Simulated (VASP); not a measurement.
Wanted: the native input for a VASP 6.6.1 run.

| Item | Value |
| --- | --- |
| Task | single point |
| Functional | PBE |
| Potentials or basis | VASP PAW PBE potentials, release 64 (In_d, Se) |
| Cutoff | 520 eV |
| k mesh | 13 × 13 × 3 |
| Occupations | fermi-dirac, width 0.05 eV |
| Spin | no spin polarisation |
| Dipole correction | no |
| Further INCAR settings | ALGO = Normal; EDIFF = 1e-06; NBANDS = 48 |

The structure of InSe lies in POSCAR:

```
InSe
1.0
    4.0499987506      0.0000000000      0.0000000000
   -2.0249993753      3.5074018033      0.0000000000
    0.0000000000      0.0000000000     16.4221000000
In Se
4 4
Direct
    0.3333333333      0.6666666667      0.1652947761
    0.6666666667      0.3333333333      0.6652947761
    0.3333333333      0.6666666667      0.3347052239
    0.6666666667      0.3333333333      0.8347052239
    0.3333333333      0.6666666667      0.5881468600
    0.6666666667      0.3333333333      0.0881468600
    0.3333333333      0.6666666667      0.9118531400
    0.6666666667      0.3333333333      0.4118531400
```

This cell differs from its parent crystal: z stretched by -3 %, then relaxed in part.

The input as run:

INCAR

```
  ALGO = Normal
  EDIFF = 1E-6
  ENCUT = 520
  GGA = PE
  ISIF = 2
  ISMEAR = -1
  LASPH = T
  LCHARG = F
  LREAL = F
  LWAVE = F
  NBANDS = 48
  NELM = 80
  PREC = Accurate
  SIGMA = 0.05
```

KPOINTS

```
k-points
0
Gamma
  13 13 3
```

Potentials or basis: VASP PAW PBE potentials, release 64 (In_d, Se).

Run with:

```console
$ cat potpaw_PBE.64/In_d/POTCAR potpaw_PBE.64/Se/POTCAR > POTCAR
$ mpirun -np 1 vasp_std > vasp.out
```

It gave:

```yaml
Pressure: 2.1 GPa
Largest_force: 0.009 eV/Å
Band_gap_on_the_k_mesh: 0.20 eV
```

Caveat: the cell differs from its parent crystal (z stretched by -3 %, then relaxed in part); spin-orbit coupling is left out, which moves the levels of the heavy elements; this functional lacks dispersion, which binds layers or chains, so the pressure and a relaxed spacing across them are unreliable.

Run time: 11 min on 1 thread of Intel Xeon 8481C (shared host), peak memory 0.56 GiB.
